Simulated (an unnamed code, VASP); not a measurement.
**LaHg2 in VASP and in the unnamed code**

```
CELL_PARAMETERS angstrom
4.95800 0.00000 0.00000
-2.47900 4.29375 0.00000
0.00000 0.00000 3.64000
ATOMIC_POSITIONS crystal
La 0.00000 0.00000 0.00000
Hg 0.19333 0.59667 0.50000
Hg 0.80667 0.40333 0.50000
```

Change from the starting cell: shortest bond scaled by 0.58, PAW files.

Alike in both runs: task electric field gradients; functional LDA; k mesh 7 × 7 × 8; occupations fermi-dirac, width 0.05 eV; no spin polarisation.

|  | VASP | unnamed code |
| --- | --- | --- |
| version | VASP 6.6.1 | unnamed code |
| potentials or method | VASP PAW LDA potentials, release 64 (La, Hg_sv_GW) | PAW with the unnamed code's default frozen-core files, scalar-relativistic |
| plane-wave cutoff (eV) | 410 | 420 |
| valence electrons in the cell | 51 | 51 |

|  | VASP | unnamed code | unnamed code less VASP |
| --- | --- | --- | --- |
| rms of the force components (eV/Å) | 49.838 | 47.309 | -2.5295 |
| size of Vzz on the site where it differs most (V/Å²) | 138.8 | 144.7 | +5.97 |

LDA's correlation is that of Perdew and Zunger in VASP and of Perdew and Wang (1992) in the unnamed code. Atom by atom the forces differ by 2.530 eV/Å (rms over components).

Neither program's run includes spin-orbit coupling. Noted on VASP's run: the cell as given lies far from equilibrium.

Run times:

|  | VASP | unnamed code |
| --- | --- | --- |
| wall time | not given | 18 s |
| run on | 1 core | 1 thread |
| processor | Intel Xeon Platinum 8259CL (Skylake/Cascade Lake) | Arm Neoverse V2 |
| launch command | `mpirun -np 1 vasp_std > vasp.out` | `dft run input.yaml --threads 1 --pin off --max-ram 3072MiB --backend cpu --events-out ev --progress --plain --runs-dir out` |

Each run was timed once on a shared host, so it is rough. A run may also have computed things that aren't shown. The unnamed code was a development build.
